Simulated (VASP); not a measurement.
# CoSi8Ni3 (Pm-3m) in VASP: a series of runs

The runs below take CoSi8Ni3 through single point, with PBE.

Everything below comes from runs of VASP 6.6.1. Logs are shortened: lines on timing, memory, paths and dates and some standing lists are left out, and cuts for length are marked.

### 1 The cell of the first run

Symmetry: Pm-3m, No. 221, cubic system. Conventional cell: a = 5.410 Å, b = 5.410 Å, c = 5.410 Å, α = 90.00°, β = 90.00°, γ = 90.00°. Co (site symmetry m-3m) has 8 Si at 2.32 Å within 3.1 Å. Si (site symmetry 3m) has 1 Co at 2.32 Å and 3 Ni at 2.35 Å and 6 Si at 2.68 to 2.73 Å within 3.1 Å. Within 3.1 Å of Ni (site symmetry 4/mmm) lie 8 Si at 2.35 Å.

### 2 Single point, PBE

INCAR

```
SYSTEM = CoSi8Ni3
PREC = Accurate ; ENCUT = 520
EDIFF = 1E-6 ; ISMEAR = 0
SIGMA = 0.1 ; LREAL = .FALSE.
LASPH = .TRUE. ; NELM = 80
ALGO = Normal ; ISIF = 2
LWAVE = .FALSE. ; LCHARG = .FALSE.
GGA = PE ; NBANDS = 48
```

KPOINTS

```
regular mesh
0
G
  4 4 4
  0 0 0
```

POSCAR

```
CoSi8Ni3
1.0
    5.4096442000      0.0000000000      0.0000000000
    0.0000000000      5.4096442000      0.0000000000
    0.0000000000      0.0000000000      5.4096442000
Co Si Ni
1 8 3
Direct
    0.5000000000      0.5000000000      0.5000000000
    0.7480230000      0.2519770000      0.2519770000
    0.2519770000      0.2519770000      0.7480230000
    0.7480230000      0.7480230000      0.7480230000
    0.2519770000      0.7480230000      0.2519770000
    0.2519770000      0.7480230000      0.7480230000
    0.7480230000      0.7480230000      0.2519770000
    0.2519770000      0.2519770000      0.2519770000
    0.7480230000      0.2519770000      0.7480230000
    0.5000000000      0.0000000000      0.0000000000
    0.0000000000      0.0000000000      0.5000000000
    0.0000000000      0.5000000000      0.0000000000
```

Potentials or basis: VASP PAW PBE potentials, release 64 (Co, Si, Ni).

Launch:

```console
cat potpaw_PBE.64/Co/POTCAR potpaw_PBE.64/Si/POTCAR potpaw_PBE.64/Ni/POTCAR > POTCAR
mpirun -np 1 vasp_std > vasp.out
```

OUTCAR:

```text
SYSTEM = CoSi8Ni3
   PREC = Accurate
   ENCUT = 520
   EDIFF = 1E-6
   ISMEAR = 0
   LREAL = .FALSE.
   LASPH = .TRUE.
   NELM = 80
   ISIF = 2
   GGA = PE

 ion  position               nearest neighbor table
   1  0.500  0.500  0.500-   2 2.32   3 2.32   4 2.32   5 2.32   6 2.32   7 2.32   8 2.32   9 2.32

   2  0.748  0.252  0.252-   1 2.32  10 2.35  12 2.35  11 2.35   7 2.68   8 2.68   9 2.68   8 2.73
                             9 2.73   7 2.73
   3  0.252  0.252  0.748-   1 2.32  10 2.35  12 2.35  11 2.35   6 2.68   8 2.68   9 2.68   8 2.73
                             6 2.73   9 2.73
   4  0.748  0.748  0.748-   1 2.32  10 2.35  12 2.35  11 2.35   6 2.68   7 2.68   9 2.68   9 2.73
                             7 2.73   6 2.73
   5  0.252  0.748  0.252-   1 2.32  10 2.35  12 2.35  11 2.35   6 2.68   7 2.68   8 2.68   8 2.73
                             6 2.73   7 2.73
   6  0.252  0.748  0.748-   1 2.32  10 2.35  12 2.35  11 2.35   3 2.68   4 2.68   5 2.68   5 2.73
                             3 2.73   4 2.73
   7  0.748  0.748  0.252-   1 2.32  10 2.35  12 2.35  11 2.35   2 2.68   4 2.68   5 2.68   2 2.73
                             5 2.73   4 2.73
   8  0.252  0.252  0.252-   1 2.32  10 2.35  12 2.35  11 2.35   2 2.68   3 2.68   5 2.68   3 2.73
                             5 2.73   2 2.73
   9  0.748  0.252  0.748-   1 2.32  10 2.35  12 2.35  11 2.35   2 2.68   3 2.68   4 2.68   2 2.73
                             3 2.73   4 2.73
  10  0.500  0.000  0.000-   2 2.35   3 2.35   4 2.35   5 2.35   6 2.35   7 2.35   8 2.35   9 2.35

  11  0.000  0.000  0.500-   2 2.35   3 2.35   4 2.35   5 2.35   6 2.35   7 2.35   8 2.35   9 2.35

  12  0.000  0.500  0.000-   2 2.35   3 2.35   4 2.35   5 2.35   6 2.35   7 2.35   8 2.35   9 2.35

  LATTYP: Found a simple cubic cell.
 ALAT       =     5.4096442000

  Lattice vectors:

 A1 = (   5.4096442000,   0.0000000000,   0.0000000000)
 A2 = (   0.0000000000,   5.4096442000,   0.0000000000)
 A3 = (   0.0000000000,   0.0000000000,   5.4096442000)

Analysis of symmetry for initial positions (statically):
=====================================================================
 Subroutine PRICEL returns:
 Original cell was already a primitive cell.

 Routine SETGRP: Setting up the symmetry group for a
 simple cubic supercell.

 Subroutine GETGRP returns: Found 48 space group operations
 (whereof 48 operations were pure point group operations)
 out of a pool of 48 trial point group operations.

The static configuration has the point symmetry O_h .

Analysis of symmetry for dynamics (positions and initial velocities):
=====================================================================
 Subroutine PRICEL returns:
 Original cell was already a primitive cell.

 Routine SETGRP: Setting up the symmetry group for a
 simple cubic supercell.

 Subroutine GETGRP returns: Found 48 space group operations
 (whereof 48 operations were pure point group operations)
 out of a pool of 48 trial point group operations.

The dynamic configuration has the point symmetry O_h .

 Subroutine INISYM returns: Found 48 space group operations
 (whereof 48 operations are pure point group operations),
 and found     1 'primitive' translations

----------------------------------------------------------------------------------------

                                     Primitive cell

  volume of cell :     158.3092

  direct lattice vectors                    reciprocal lattice vectors
     5.409644200  0.000000000  0.000000000     0.184855041  0.000000000  0.000000000
     0.000000000  5.409644200  0.000000000     0.000000000  0.184855041  0.000000000
     0.000000000  0.000000000  5.409644200     0.000000000  0.000000000  0.184855041

  length of vectors
     5.409644200  5.409644200  5.409644200     0.184855041  0.184855041  0.184855041

  position of ions in fractional coordinates (direct lattice)
     0.500000000  0.500000000  0.500000000
     0.748023000  0.251977000  0.251977000
     0.251977000  0.251977000  0.748023000
     0.748023000  0.748023000  0.748023000
     0.251977000  0.748023000  0.251977000
     0.251977000  0.748023000  0.748023000
     0.748023000  0.748023000  0.251977000
     0.251977000  0.251977000  0.251977000
     0.748023000  0.251977000  0.748023000
     0.500000000  0.000000000  0.000000000
     0.000000000  0.000000000  0.500000000
     0.000000000  0.500000000  0.000000000

  ion indices of the primitive-cell ions
   primitive index   ion index
                 1           1
                 2           2
                 3           3
                 4           4
                 5           5
                 6           6
                 7           7
                 8           8
                 9           9
                10          10
                11          11
                12          12

----------------------------------------------------------------------------------------

 KPOINTS: regular mesh

Automatic generation of k-mesh.
 Grid dimensions read from file:
 generate k-points for:    4    4    4

 Generating k-lattice:

  Cartesian coordinates                     Fractional coordinates (reciprocal lattice)
     0.046213760  0.000000000  0.000000000     0.250000000  0.000000000  0.000000000
     0.000000000  0.046213760  0.000000000     0.000000000  0.250000000  0.000000000
     0.000000000  0.000000000  0.046213760     0.000000000  0.000000000  0.250000000

  Length of vectors
     0.046213760  0.046213760  0.046213760

  Shift w.r.t. Gamma in fractional coordinates (k-lattice)
     0.000000000  0.000000000  0.000000000

 Subroutine IBZKPT returns following result:
 ===========================================

 Found     10 irreducible k-points:

 Following reciprocal coordinates:
            Coordinates               Weight
  0.000000  0.000000  0.000000      1.000000
  0.250000  0.000000  0.000000      6.000000
  0.500000  0.000000  0.000000      3.000000
  0.250000  0.250000  0.000000     12.000000
  0.500000  0.250000  0.000000     12.000000
  0.500000  0.500000  0.000000      3.000000
  0.250000  0.250000  0.250000      8.000000
  0.500000  0.250000  0.250000     12.000000
  0.500000  0.500000  0.250000      6.000000
  0.500000  0.500000  0.500000      1.000000
   k-points           NKPTS =     10   k-points in BZ     NKDIM =     10   number of bands    NBANDS=     48
   number of dos      NEDOS =    301   number of ions     NIONS =     12
   total plane-waves  NPLWV =  64000
   dimension x,y,z NGX =    40 NGY =   40 NGZ =   40
   dimension x,y,z NGXF=    80 NGYF=   80 NGZF=   80
   ions per type =               1   8   3
   NGX,Y,Z   is equivalent  to a cutoff of  12.29, 12.29, 12.29 a.u.
   NGXF,Y,Z  is equivalent  to a cutoff of  24.59, 24.59, 24.59 a.u.
 SYSTEM =  CoSi8Ni3
   PREC   = accura    normal or accurate (medium, high low for compatibility)
   ISTART =      0    job   : 0-new  1-cont  2-samecut
   ICHARG =      2    charge: 1-file 2-atom 10-const
   ISPIN  =      1    spin polarized calculation?
   LNONCOLLINEAR =      F non collinear calculations
   LSORBIT =      F    spin-orbit coupling
   LASPH  =      T    aspherical Exc in radial PAW
   ENCUT  =  520.0 eV  38.22 Ry    6.18 a.u.  10.06 10.06 10.06*2*pi/ulx,y,z
   NELM   =     80;   NELMIN=  2; NELMDL= -5     # of ELM steps
   EDIFF  = 0.1E-05   stopping-criterion for ELM
   LREAL  =      F    real-space projection
[... 7 lines left out ...]
   TEBEG  =    0.0;   TEEND  =   0.0 temperature during run
   PSTRESS=    0.0 pullay stress
   NELECT =      71.0000    total number of electrons
   NUPDOWN=      -1.0000    fix difference up-down
   EMIN   =  10.00;   EMAX   =-10.00  energy-range for DOS
   EFERMI =   0.00;   METHOD = LEGACY
   ISMEAR =     0;   SIGMA  =   0.10  broadening in eV -4-tet -1-fermi 0-gaus
   EFERMI_NEDOS =   21; number of points for ismear=-14 and -15
   IALGO  =     38    algorithm
   IMIX   =      4    mixing-type and parameters
     AMIX     =   0.40;   BMIX     =  1.00
     AMIX_MAG =   1.60;   BMIX_MAG =  1.00
  volume/ion in A,a.u.               =      13.19        89.03
  Fermi-wavevector in a.u.,A,eV,Ry     =   1.253119  2.368051 21.365320  1.570307
  Thomas-Fermi vector in A             =   2.386987
   LORBIT       =      0    0 simple, 1 ext, 2 COOP (PROOUT), +10 PAW based schemes
   GGA     = PE    functional components
   LHFCALC =     F    Hartree Fock is set to
   AEXX    =    0.0000 exact exchange contribution
   IVDW    =     0    specifies the selected vdW correction
   LEPSILON=     F    determine dielectric tensor
   LRPA    =     F    only Hartree local field effects (RPA)
 non-spin polarized calculation
 Gauss-broadening in eV      SIGMA  =   0.10
  energy-cutoff  :      520.00
  volume of cell :      158.31
 maximum number of plane-waves:      4337
   NGX = 21   NGY = 21   NGZ = 21

 number of electron      71.0000022 magnetization

 Free energy of the ion-electron system (eV)
  ---------------------------------------------------
  ext. energy  EPLUGINS =         0.00000000
  ---------------------------------------------------
  free energy    TOTEN  =       -71.78517623 eV

  energy without entropy =      -71.76727918  energy(sigma->0) =      -71.77622771

 E-fermi :  10.3403     XC(G=0): -11.5852

 val. band max:       10.2711095133   @ k =   0.0000   0.0000   0.0000
 cond. band min:      10.4112803664   @ k =   0.2500   0.0000   0.0000
 fundamental gap:      0.1401708530
 Fermi energy:        10.3402636830

 k-point     1 :       0.0000    0.0000    0.0000
  band No.  band energies     occupation
      1      -3.3578      2.00000
      2       0.6186      2.00000
      3       0.6186      2.00000
      4       0.6186      2.00000
      5       2.4148      2.00000
      6       2.4148      2.00000
[... 39 lines left out ...]
     46      12.8165      0.00000
     47      15.1674      0.00000

 k-point     2 :       0.2500    0.0000    0.0000
  band No.  band energies     occupation
      1      -3.0498      2.00000
      2      -0.6961      2.00000
      3       0.8600      2.00000
      4       0.8600      2.00000
      5       2.5375      2.00000
      6       2.5375      2.00000
[... 39 lines left out ...]
     46      15.0001      0.00000
     47      15.0001      0.00000

 k-point     3 :       0.5000    0.0000    0.0000
  band No.  band energies     occupation
      1      -2.1559      2.00000
      2      -2.1236      2.00000
      3       1.5270      2.00000
      4       1.5270      2.00000
      5       1.5770      2.00000
      6       1.5770      2.00000
[... 39 lines left out ...]
     46      15.2500      0.00000
     47      15.3992      0.00000

 k-point     4 :       0.2500    0.2500    0.0000
  band No.  band energies     occupation
      1      -2.7447      2.00000
      2      -0.4336      2.00000
      3      -0.4051      2.00000
      4       1.1000      2.00000
      5       1.5994      2.00000
      6       2.7611      2.00000
[... 239 lines left out ...]
     46      14.0372      0.00000
     47      14.3742      0.00000

 k-point     9 :       0.5000    0.5000    0.2500
  band No.  band energies     occupation
      1      -0.7174      2.00000
      2      -0.7174      2.00000
      3      -0.7144      2.00000
      4      -0.6635      2.00000
      5       1.4425      2.00000
      6       1.4513      2.00000
[... 39 lines left out ...]
     46      13.3747      0.00000
     47      13.3747      0.00000

 k-point    10 :       0.5000    0.5000    0.5000
  band No.  band energies     occupation
      1      -0.1239      2.00000
      2      -0.1239      2.00000
      3      -0.1239      2.00000
      4      -0.1212      2.00000
      5       0.4190      2.00000
      6       0.4190      2.00000
[... 39 lines left out ...]
     46      12.4746      0.00000
     47      12.5023      0.00000
 [bands above 47 left out]

------------------------ aborting loop because EDIFF is reached ----------------------------------------

  FORCE on cell =-STRESS in cart. coord.  units (eV):
  Direction    XX          YY          ZZ          XY          YZ          ZX
  --------------------------------------------------------------------------------------
  -------------------------------------------------------------------------------------
  Total        0.2903138      0.2903138      0.2903138     -0.0000000     -0.0000000     -0.0000000
  in kB        2.9381375      2.9381375      2.9381375     -0.0000000     -0.0000000     -0.0000000
  external PRESSURE =       2.9381375 kB  Pullay stress =       0.0000000 kB

 VOLUME and BASIS-vectors are now :
 -----------------------------------------------------------------------------
  energy-cutoff  :      520.00
  volume of cell :      158.31
      direct lattice vectors                 reciprocal lattice vectors
     5.409644200  0.000000000  0.000000000     0.184855041  0.000000000  0.000000000
     0.000000000  5.409644200  0.000000000     0.000000000  0.184855041  0.000000000
     0.000000000  0.000000000  5.409644200     0.000000000  0.000000000  0.184855041

 POSITION                                       TOTAL-FORCE (eV/Angst)
 -----------------------------------------------------------------------------------
      2.70482      2.70482      2.70482         0.000000      0.000000      0.000000
      4.04654      1.36311      1.36311         0.004773     -0.004773     -0.004773
      1.36311      1.36311      4.04654        -0.004773     -0.004773      0.004773
      4.04654      4.04654      4.04654         0.004773      0.004773      0.004773
      1.36311      4.04654      1.36311        -0.004773      0.004773     -0.004773
      1.36311      4.04654      4.04654        -0.004773      0.004773      0.004773
      4.04654      4.04654      1.36311         0.004773      0.004773     -0.004773
      1.36311      1.36311      1.36311        -0.004773     -0.004773     -0.004773
      4.04654      1.36311      4.04654         0.004773     -0.004773      0.004773
      2.70482      0.00000      0.00000         0.000000      0.000000      0.000000
      0.00000      0.00000      2.70482         0.000000      0.000000      0.000000
      0.00000      2.70482      0.00000         0.000000      0.000000      0.000000
 -----------------------------------------------------------------------------------
    total drift:                               -0.000000      0.000000     -0.000000

  FREE ENERGIE OF THE ION-ELECTRON SYSTEM (eV)
  ---------------------------------------------------
  free  energy   TOTEN  =       -71.7851762264 eV

  energy  without entropy=      -71.7672791844  energy(sigma->0) =      -71.77622771
```

Wall time 1.7 min (1 thread of Intel Xeon Platinum 8259CL at 2.50GHz (Skylake/Cascade Lake), shared host); peak memory 0.28 GiB.

What came out:

```yaml
Free_energy: -71.7852 eV
Pressure: 0.3 GPa
Largest_force: 0.008 eV/Å
Band_gap_on_the_k_mesh: zero (an odd number of electrons rules out a gap without spin polarisation)
```

Forces in eV/Å, atoms in the order of the input:
```
Co   0.000  0.000  0.000
Si   0.005 -0.005 -0.005
Si  -0.005 -0.005  0.005
Si   0.005  0.005  0.005
Si  -0.005  0.005 -0.005
Si  -0.005  0.005  0.005
Si   0.005  0.005 -0.005
Si  -0.005 -0.005 -0.005
Si   0.005 -0.005  0.005
Ni   0.000  0.000  0.000
Ni   0.000  0.000  0.000
Ni   0.000  0.000  0.000
```

Levels at points of the mesh, in eV from the Fermi level:
```csv
k point,band 34,band 35,band 36,band 37,band 38,band 39
"(0.00, 0.00, 0.00)",-0.22,-0.07,-0.07,-0.07,1.69,1.69
"(0.50, 0.00, 0.00)",-1.36,-1.36,-1.29,-0.33,0.13,2.11
"(0.50, 0.50, 0.00)",-1.00,-0.98,-0.59,1.10,1.10,1.36
"(0.50, 0.50, 0.50)",-1.23,-1.21,-1.21,1.83,1.83,1.83
```

Caveat: the run has no spin polarisation. Spin polarisation is off, so any magnetic state and its effect on volume and gap are missing.

### 3 Single point, PBE

INCAR

```
ALGO = Normal
EDIFF = 1E-7
ENCUT = 520
GGA = PE
ISIF = 2
ISMEAR = 0
LASPH = T
LCHARG = F
LREAL = F
LWAVE = F
NBANDS = 48
NELM = 80
PREC = Accurate
SIGMA = 0.2
```

KPOINTS

```
k-points
0
Gamma
  4 4 4
```

POSCAR is that of step 2.

Potentials or basis: VASP PAW PBE potentials, release 64 (Co, Si, Ni).

Launch:

```console
cat potpaw_PBE.64/Co/POTCAR potpaw_PBE.64/Si/POTCAR potpaw_PBE.64/Ni/POTCAR > POTCAR
mpirun -np 1 vasp_std > vasp.out
```

It took 1.8 min on 1 thread of Intel Xeon Platinum 8259CL at 2.50GHz (Skylake/Cascade Lake), shared host; peak memory 0.28 GiB.

It converged, with:

- Free energy: -71.8062 eV
- Pressure: 0.3 GPa
- Largest force: 0.005 eV/Å
- Band gap on the k mesh: zero (an odd number of electrons rules out a gap without spin polarisation)

Forces in eV/Å, atoms in the order of the input:
```
Co   0.000  0.000  0.000
Si   0.003 -0.003 -0.003
Si  -0.003 -0.003  0.003
Si   0.003  0.003  0.003
Si  -0.003  0.003 -0.003
Si  -0.003  0.003  0.003
Si   0.003  0.003 -0.003
Si  -0.003 -0.003 -0.003
Si   0.003 -0.003  0.003
Ni   0.000  0.000  0.000
Ni   0.000  0.000  0.000
Ni   0.000  0.000  0.000
```

Levels at points of the mesh, in eV from the Fermi level:
| k point | band 32 | band 33 | band 34 | band 35 | band 36 | band 37 | band 38 | band 39 | band 40 | band 41 |
| --- | --- | --- | --- | --- | --- | --- | --- | --- | --- | --- |
| (0.00, 0.00, 0.00) | -2.30 | -2.30 | -0.16 | -0.01 | -0.01 | -0.01 | 1.74 | 1.74 | 1.78 | 2.07 |
| (0.50, 0.00, 0.00) | -1.62 | -1.46 | -1.30 | -1.30 | -1.23 | -0.27 | 0.19 | 2.17 | 2.31 | 2.31 |
| (0.50, 0.50, 0.00) | -2.13 | -0.95 | -0.95 | -0.92 | -0.53 | 1.16 | 1.16 | 1.42 | 1.60 | 2.79 |
| (0.50, 0.50, 0.50) | -1.17 | -1.17 | -1.17 | -1.15 | -1.15 | 1.89 | 1.89 | 1.89 | 1.97 | 1.97 |

Caveat: the run has no spin polarisation. Spin polarisation is off, so any magnetic state and its effect on volume and gap are missing.
